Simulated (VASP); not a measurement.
Runs of VASP 6.6.1 on MgF2. The structure is that of space group Pa-3 (No. 205), or close to it. The cells are those of the table. 

```tsv
cell	k mesh	cutoff (eV)	smearing	mended	gap on the mesh (eV)	pressure (GPa)
a = 5.012 Å, 12 atoms	4 × 4 × 4	750	gaussian 0.1 eV	yes	6.72	-0.3
a = 5.012 Å, 12 atoms	4 × 4 × 4	600	gaussian 0.1 eV	-	6.72	-0.2
a = 5.016 Å, 12 atoms	6 × 6 × 6	600	gaussian 0.02 eV	-	(b)	-0.4
a = 5.016 Å, 12 atoms	6 × 6 × 6	750	gaussian 0.02 eV	yes	(a)	-0.6
```

Alike in all rows: task single point; level PBE; potentials or basis VASP PAW PBE potentials, release 64 (Mg_sv, F); no spin polarisation.

Q: Fill in the values left out.

A: (a) 6.70; (b) 6.71.

Caveats: the cutoff is under 1.25 times the usual one of these potentials, so pressure, stress and relaxed cells hold a basis-set (Pulay) error (at least some runs).

A k mesh can miss the band edges.

Run times: 4 timed runs behind this (PBE single point; inputs of 12 atoms) took 47 s to 4.1 min of wall time each, on one MPI rank of various Intel Xeon processors. Launch command: `mpirun -np 1 vasp_std > vasp.out`. The hosts were shared, so the times are rough.
